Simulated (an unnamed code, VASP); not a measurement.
One calculation of SiSnF2, two programs

File INCAR:

```
PREC = Accurate ; ENCUT = 520
EDIFF = 1E-6 ; ISMEAR = 0
SIGMA = 0.01 ; LREAL = F
LASPH = T ; NELM = 120
ALGO = Normal ; ISIF = 2
LWAVE = F ; LCHARG = T
LDIPOL = T ; IDIPOL = 3
DIPOL = 0.5 0.5 0.310 ; GGA = PE
LELF = T ; LVHAR = T
LVACPOTAV = T ; NBANDS = 24
GGA_COMPAT = F ; NELMDL = -8
```

KPOINTS

```
Automatic mesh
0
Gamma
  6 6 1
```

POSCAR

```
SiSnF2
1.0
    4.4159576966      0.0000000000      0.0000000000
   -2.2079788483      3.8243315473      0.0000000000
    0.0000000000      0.0000000000     32.0050666640
Si Sn F
1 1 2
Direct
    0.3333333333      0.6666666667      0.3229863252
    0.6666666667      0.3333333333      0.3021936272
    0.3333333333      0.6666666667      0.3735791637
    0.6666666667      0.3333333333      0.2421256606
```

Input for the unnamed code:

```yaml
crystal:
  lattice:
    - [4.4159576966, 0.0, 0.0]
    - [-2.2079788483, 3.8243315473, 0.0]
    - [0.0, 0.0, 32.005066664]
  atoms:
    - { symbol: Si, position: [0.3333333333, 0.6666666667, 0.3229863252] }
    - { symbol: Sn, position: [0.6666666667, 0.3333333333, 0.3021936272] }
    - { symbol: F, position: [0.3333333333, 0.6666666667, 0.3735791637] }
    - { symbol: F, position: [0.6666666667, 0.3333333333, 0.2421256606] }
  periodic: [true, true, false]
kpoints:
  mp_grid: { grid: [6, 6, 1] }
  band_path:
    path: [[0.0, 0.0, 0.0], [0.5, 0.0, 0.0], [0.3333333333, 0.3333333333, 0.0]]
    npoints: 1
hamiltonian:
  xc: pbe
scf:
  occupations: { method: fixed }
  n_extra_bands: 5
output:
  forces: true
  stress: true
  eigenvalues: true
```

Alike in both runs: task single point; functional PBE; k mesh 6 × 6 × 1; no spin polarisation.

|  | VASP | unnamed code |
| --- | --- | --- |
| version | VASP 6.6.1 | unnamed code |
| potentials or method | VASP PAW PBE potentials, release 64 (Si, Sn_d, F) | plane waves, PAW |
| plane-wave cutoff (eV) | 520 | 420 |
| occupations | gaussian, width 0.01 eV | fixed |
| valence electrons in the cell | 32 | 32 |

The unnamed code gave:

- gap on the k mesh at the Fermi level (eV): 0.41
- rms of the force components (eV/Å): 0.284

Task: What did VASP give for the same quantities?

Result: gap on the k mesh at the Fermi level (eV): 0.41; rms of the force components (eV/Å): 0.394.

Atom by atom the forces differ by 0.110 eV/Å (rms over components).

Cost of the runs:

- unnamed code: 7.3 s of wall time on 2 threads of an Arm Neoverse V1, started by `dft run input.yaml --threads 2 --pin off --max-ram 2764MiB --backend cpu --events-out ev --progress --plain --runs-dir out`.

Each time is that of a single run on a shared host, so it is rough. A time includes anything else that the run computed. The unnamed code was a development build.
